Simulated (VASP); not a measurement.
# TePb4S3 (Pm-3m) in VASP: relaxation of cell and atoms with LDA

Aim: the relaxation of cell and atoms of TePb4S3 with LDA.

All numbers are computed with VASP 6.6.1; they aren't measurements. Logs are shortened: lines on timing, memory, paths and dates and some standing lists are left out, and cuts for length are marked.

## (1) The cell of the first run

It takes space group Pm-3m (No. 221, cubic). The conventional cell has a = 6.062 Å, b = 6.062 Å, c = 6.062 Å, α = 90.00°, β = 90.00°, γ = 90.00°. Within 4.0 Å of Pb (site symmetry m-3m) lie 6 S at 3.03 Å. Pb (site symmetry 4/mmm) has 2 Te at 3.03 Å and 4 S at 3.03 Å within 4.0 Å. Te (site symmetry m-3m) has 6 Pb at 3.03 Å within 4.0 Å. Within 4.0 Å of S (site symmetry 4/mmm) lie 6 Pb at 3.03 Å.

## (2) Relaxation of cell and atoms, LDA

Contents of INCAR:

```
  ALGO = Normal
  EDIFF = 1E-7
  EDIFFG = -0.02
  ENCUT = 500
  GGA_COMPAT = False
  IBRION = 2
  ISIF = 3
  ISMEAR = -1
  LASPH = True
  LCHARG = False
  LREAL = False
  LWAVE = False
  NELM = 120
  NELMIN = 4
  NSW = 80
  PREC = Accurate
  SIGMA = 0.02
```

Contents of KPOINTS:

```
k-points
0
Gamma
  4 4 4
```

Contents of POSCAR:

```
TePb4S3
1.0
    6.0625000000      0.0000000000      0.0000000000
    0.0000000000      6.0625000000      0.0000000000
    0.0000000000      0.0000000000      6.0625000000
Pb Te S
4 1 3
Direct
    0.0000000000      0.0000000000      0.0000000000
    0.0000000000      0.5000000000      0.5000000000
    0.5000000000      0.0000000000      0.5000000000
    0.5000000000      0.5000000000      0.0000000000
    0.5000000000      0.5000000000      0.5000000000
    0.0000000000      0.0000000000      0.5000000000
    0.0000000000      0.5000000000      0.0000000000
    0.5000000000      0.0000000000      0.0000000000
```

Potentials or basis: VASP PAW LDA potentials, release 64 (Pb_d, Te, S).

Started as:

```console
$ cat potpaw_LDA.64/Pb_d/POTCAR potpaw_LDA.64/Te/POTCAR potpaw_LDA.64/S/POTCAR > POTCAR
$ mpirun -np 1 vasp_std > vasp.out
```

OUTCAR:

```text
EDIFF = 1E-7
   EDIFFG = -0.02
   ENCUT = 500
   IBRION = 2
   ISIF = 3
   ISMEAR = -1
   LASPH = True
   LREAL = False
   NELM = 120
   NELMIN = 4
   NSW = 80
   PREC = Accurate

 ion  position               nearest neighbor table
   1  0.000  0.000  0.000-   6 3.03   7 3.03   8 3.03   6 3.03   7 3.03   8 3.03
   2  0.000  0.500  0.500-   5 3.03   6 3.03   7 3.03   7 3.03   6 3.03   5 3.03
   3  0.500  0.000  0.500-   5 3.03   6 3.03   8 3.03   8 3.03   5 3.03   6 3.03
   4  0.500  0.500  0.000-   5 3.03   7 3.03   8 3.03   5 3.03   8 3.03   7 3.03
   5  0.500  0.500  0.500-   2 3.03   3 3.03   4 3.03   4 3.03   3 3.03   2 3.03
   6  0.000  0.000  0.500-   1 3.03   2 3.03   3 3.03   1 3.03   2 3.03   3 3.03
   7  0.000  0.500  0.000-   1 3.03   2 3.03   4 3.03   2 3.03   1 3.03   4 3.03
   8  0.500  0.000  0.000-   1 3.03   3 3.03   4 3.03   3 3.03   4 3.03   1 3.03

  LATTYP: Found a simple cubic cell.
 ALAT       =     6.0625000000

  Lattice vectors:

 A1 = (   6.0625000000,   0.0000000000,   0.0000000000)
 A2 = (   0.0000000000,   6.0625000000,   0.0000000000)
 A3 = (   0.0000000000,   0.0000000000,   6.0625000000)

Analysis of symmetry for initial positions (statically):
=====================================================================
 Subroutine PRICEL returns:
 Original cell was already a primitive cell.

 Routine SETGRP: Setting up the symmetry group for a
 simple cubic supercell.

 Subroutine GETGRP returns: Found 48 space group operations
 (whereof 48 operations were pure point group operations)
 out of a pool of 48 trial point group operations.

The static configuration has the point symmetry O_h .

Analysis of symmetry for dynamics (positions and initial velocities):
=====================================================================
 Subroutine PRICEL returns:
 Original cell was already a primitive cell.

 Routine SETGRP: Setting up the symmetry group for a
 simple cubic supercell.

 Subroutine GETGRP returns: Found 48 space group operations
 (whereof 48 operations were pure point group operations)
 out of a pool of 48 trial point group operations.

The dynamic configuration has the point symmetry O_h .

 Subroutine INISYM returns: Found 48 space group operations
 (whereof 48 operations are pure point group operations),
 and found     1 'primitive' translations

----------------------------------------------------------------------------------------

                                     Primitive cell

  volume of cell :     222.8206

  direct lattice vectors                    reciprocal lattice vectors
     6.062500000  0.000000000  0.000000000     0.164948454  0.000000000  0.000000000
     0.000000000  6.062500000  0.000000000     0.000000000  0.164948454  0.000000000
     0.000000000  0.000000000  6.062500000     0.000000000  0.000000000  0.164948454

[... 69 lines left out ...]
   NGXF,Y,Z  is equivalent  to a cutoff of  26.33, 26.33, 26.33 a.u.
 SYSTEM =  unknown system
   PREC   = accura    normal or accurate (medium, high low for compatibility)
   ISTART =      0    job   : 0-new  1-cont  2-samecut
   ICHARG =      2    charge: 1-file 2-atom 10-const
   ISPIN  =      1    spin polarized calculation?
   LNONCOLLINEAR =      F non collinear calculations
   LSORBIT =      F    spin-orbit coupling
   LASPH  =      T    aspherical Exc in radial PAW
   ENCUT  =  500.0 eV  36.75 Ry    6.06 a.u.  11.05 11.05 11.05*2*pi/ulx,y,z
   NELM   =    120;   NELMIN=  4; NELMDL= -5     # of ELM steps
   EDIFF  = 0.1E-06   stopping-criterion for ELM
   LREAL  =      F    real-space projection
   EDIFFG = -.2E-01   stopping-criterion for IOM
   NSW    =     80    number of steps for IOM
   IBRION =      2    ionic relax: 0-MD 1-quasi-New 2-CG
   NFREE  =      1    steps in history (QN), initial steepest desc. (CG)
   ISIF   =      3    stress and relaxation
   ISYM   =      2    0-nonsym 1-usesym 2-fastsym
   POTIM  = 0.5000    time-step for ionic-motion
   TEBEG  =    0.0;   TEEND  =   0.0 temperature during run
   PSTRESS=    0.0 pullay stress
   NELECT =      80.0000    total number of electrons
   NUPDOWN=      -1.0000    fix difference up-down
   EMIN   =  10.00;   EMAX   =-10.00  energy-range for DOS
   EFERMI =   0.00;   METHOD = LEGACY
   ISMEAR =    -1;   SIGMA  =   0.02  broadening in eV -4-tet -1-fermi 0-gaus
   EFERMI_NEDOS =   21; number of points for ismear=-14 and -15
   IALGO  =     38    algorithm
   IMIX   =      4    mixing-type and parameters
     AMIX     =   0.40;   BMIX     =  1.00
     AMIX_MAG =   1.60;   BMIX_MAG =  1.00
  volume/ion in A,a.u.               =      27.85       187.96
  Fermi-wavevector in a.u.,A,eV,Ry     =   1.163554  2.198798 18.420344  1.353857
  Thomas-Fermi vector in A             =   2.300102
   LORBIT       =      0    0 simple, 1 ext, 2 COOP (PROOUT), +10 PAW based schemes
   GGA     = CA    functional components
   LHFCALC =     F    Hartree Fock is set to
   AEXX    =    0.0000 exact exchange contribution
   IVDW    =     0    specifies the selected vdW correction
   LEPSILON=     F    determine dielectric tensor
   LRPA    =     F    only Hartree local field effects (RPA)
 conjugate gradient relaxation of ions
 non-spin polarized calculation
  energy-cutoff  :      500.00
  volume of cell :      222.82
 maximum number of plane-waves:      5695
 NGX is ok and might be reduce to    48

--------------------------------------- Ionic step        1  -------------------------------------------

 number of electron      80.0000012 magnetization

 Free energy of the ion-electron system (eV)
  ---------------------------------------------------
  ext. energy  EPLUGINS =         0.00000000
  ---------------------------------------------------
  free energy    TOTEN  =       -38.08409972 eV

  energy without entropy =      -38.08276368  energy(sigma->0) =      -38.08343170

 E-fermi :   5.7123     XC(G=0):  -9.9171

 val. band max:        5.6714022953   @ k =   0.5000   0.5000   0.5000
 cond. band min:       5.7531380316   @ k =   0.5000   0.5000   0.5000
 fundamental gap:      0.0817357363
 Fermi energy:         5.7122701950

 k-point     1 :       0.0000    0.0000    0.0000
  band No.  band energies     occupation
      1     -11.3813      2.00000
      2     -11.2604      2.00000
      3     -11.2604      2.00000
      4     -11.2029      2.00000
      5     -11.2029      2.00000
      6     -11.2029      2.00000
[... 582 lines left out ...]
--------------------------------------- Ionic step        3  -------------------------------------------

 number of electron      80.0000018 magnetization

 Free energy of the ion-electron system (eV)
  ---------------------------------------------------
  ext. energy  EPLUGINS =         0.00000000
  ---------------------------------------------------
  free energy    TOTEN  =       -38.12121916 eV

  energy without entropy =      -38.12108516  energy(sigma->0) =      -38.12115216

 E-fermi :   6.1072     XC(G=0): -10.0589

 val. band max:        6.0043376324   @ k =   0.5000   0.5000   0.5000
 cond. band min:       6.2100147525   @ k =   0.5000   0.5000   0.5000
 fundamental gap:      0.2056771201
 Fermi energy:         6.1071811961

 k-point     1 :       0.0000    0.0000    0.0000
  band No.  band energies     occupation
      1     -11.0591      2.00000
      2     -10.9176      2.00000
      3     -10.9176      2.00000
      4     -10.8499      2.00000
      5     -10.8499      2.00000
      6     -10.8499      2.00000
[... 534 lines left out ...]
  FREE ENERGIE OF THE ION-ELECTRON SYSTEM (eV)
  ---------------------------------------------------
  free  energy   TOTEN  =       -38.1212191618 eV

  energy  without entropy=      -38.1210851565  energy(sigma->0) =      -38.12115216

 reached required accuracy - stopping structural energy minimisation
```

It took 2.5 min on 1 thread of Oxide Virtual Turin-like, shared host; peak memory 0.28 GiB.

Results:

```yaml
Free_energy: -38.1212 eV
Relaxed_volume: 27.00 Å³/atom
Relaxed_cell: a = 6.000 Å, b = 6.000 Å, c = 6.000 Å, α = 90.00°, β = 90.00°, γ = 90.00°
Space_group_after_relaxing_to_0.1_Å: Pm-3m (No. 221)
Energy_gained_by_relaxing: 4.6 meV/atom
Ionic_steps: 3
Pressure_after_relaxing: 0.0 GPa
Band_gap_on_the_k_mesh: 0.21 eV
```

The path:
| step | energy change (eV) | largest force (eV/Å) | pressure (GPa) | volume (Å³) |
| --- | --- | --- | --- | --- |
| 1 | 0.0000 | 0.0000 | -1.68 | 222.82 |
| 2 | -0.0318 | 0.0000 | 0.70 | 213.51 |
| 3 | -0.0371 | 0.0000 | 0.00 | 215.98 |

Final structure:
```cif
data_structure
_symmetry_space_group_name_H-M 'P 1'
_symmetry_Int_Tables_number 1
_cell_length_a 5.9999
_cell_length_b 5.9999
_cell_length_c 5.9999
_cell_angle_alpha 90.000
_cell_angle_beta 90.000
_cell_angle_gamma 90.000
_cell_volume 215.98
loop_
_atom_site_label
_atom_site_type_symbol
_atom_site_fract_x
_atom_site_fract_y
_atom_site_fract_z
_atom_site_occupancy
Pb1 Pb 0.00000 0.00000 0.00000 1
Pb2 Pb 0.00000 0.50000 0.50000 1
Pb3 Pb 0.50000 0.00000 0.50000 1
Pb4 Pb 0.50000 0.50000 0.00000 1
Te1 Te 0.50000 0.50000 0.50000 1
S1 S 0.00000 0.00000 0.50000 1
S2 S 0.00000 0.50000 0.00000 1
S3 S 0.50000 0.00000 0.00000 1
```

Caveat: spin-orbit coupling is left out, which moves the levels of the heavy elements.
